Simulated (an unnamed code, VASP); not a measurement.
## AlO5: VASP beside the unnamed code

File INCAR:

```
  PREC = Accurate
  ENCUT = 910
  EDIFF = 1E-7
  ISMEAR = 0
  SIGMA = 0.1
  LREAL = F
  LASPH = T
  NELM = 120
  ALGO = Normal
  ISIF = 3
  LWAVE = F
  LCHARG = F
  GGA = PE
  IBRION = 2
  NSW = 90
  EDIFFG = -0.04
  GGA_COMPAT = F
  NELMIN = 4
```

The input KPOINTS:

```
regular mesh
0
Gamma
  6 6 4
```

The input POSCAR:

```
AlO5
1.0
    3.2713371300      0.0000000000      0.0000000000
    0.0000000000      3.2713371300      0.0000000000
    0.0000000000      0.0000000000      5.8057128000
Al O
1 5
Direct
    0.0000000000      0.0000000000      0.5000000000
    0.0000000000      0.5000000000      0.0000000000
    0.5000000000      0.0000000000      0.0000000000
    0.0000000000      0.0000000000      0.8968127400
    0.0000000000      0.0000000000      0.1031872600
    0.5000000000      0.5000000000      0.0000000000
```

Input for the unnamed code:

```yaml
crystal:
  lattice:
    - [3.27133713, 0.0, 0.0]
    - [0.0, 3.27133713, 0.0]
    - [0.0, 0.0, 5.8057128]
  atoms:
    - { symbol: Al, position: [0.0, 0.0, 0.5] }
    - { symbol: O, position: [0.0, 0.5, 0.0] }
    - { symbol: O, position: [0.5, 0.0, 0.0] }
    - { symbol: O, position: [0.0, 0.0, 0.89681274] }
    - { symbol: O, position: [0.0, 0.0, 0.10318726] }
    - { symbol: O, position: [0.5, 0.5, 0.0] }
basis:
  ecutwfc: 420
kpoints:
  mp_grid: { grid: [6, 6, 4] }
hamiltonian:
  xc: pbe
scf:
  occupations: { method: gaussian, width: 0.1 }
  lower_state_search: "off"
output:
  forces: true
  stress: true
  eigenvalues: true
relax:
  adjacent_minimum: "off"
  f_tol: 0.04
  max_steps: 70
  cell: { stress_tol: 0.4 }
```

Alike in both runs: task relaxation of cell and atoms; functional PBE; k mesh 6 × 6 × 4; occupations gaussian, width 0.1 eV; no spin polarisation.

|  | VASP | unnamed code |
| --- | --- | --- |
| version | VASP 6.6.1 | unnamed code |
| potentials or method | VASP PAW PBE potentials, release 64 (Al, O_h), cutoff 910 eV | scalar-relativistic, plane waves, PAW |
| valence electrons in the cell | 33 | 33 |

The unnamed code gave:

```
gap on the k mesh at the Fermi level, each at its own relaxed structure (eV) : none
relaxed volume (Å³/atom)                                                     : 16.03
relaxed cell length with the largest relative difference (Å)                 : 8.461
```

Q: Which values does VASP return?

A: gap on the k mesh at the Fermi level, each at its own relaxed structure (eV): none; relaxed volume (Å³/atom): 13.05; relaxed cell length with the largest relative difference (Å): 6.510.

A gap of «none» marks a metal or a gap that the smearing closes. One of these differences is far larger than is usual between the two programs; its cause wasn't traced.

Noted on VASP's run: the cutoff is short for stress, so the pressure is rough; the volume moved by over 15 %.

Run times:

|  | VASP | unnamed code |
| --- | --- | --- |
| wall time | not given | 6.2 min |
| run on | 1 core | 1 thread |
| processor | Intel Xeon 6975P-C (Granite Rapids) | Intel Xeon at 2.5 GHz (Skylake/Cascade Lake) |
| launch command | `mpirun -np 1 vasp_std > vasp.out` | `dft run input.yaml --threads 1 --pin off --max-ram 2560MiB --backend cpu --events-out ev --progress --plain --runs-dir out` |

Each run was timed once on a shared host, so it is rough. The unnamed code's time covers its whole relaxation, of 35 steps. The unnamed code was a development build. These times show the scale of the cost.
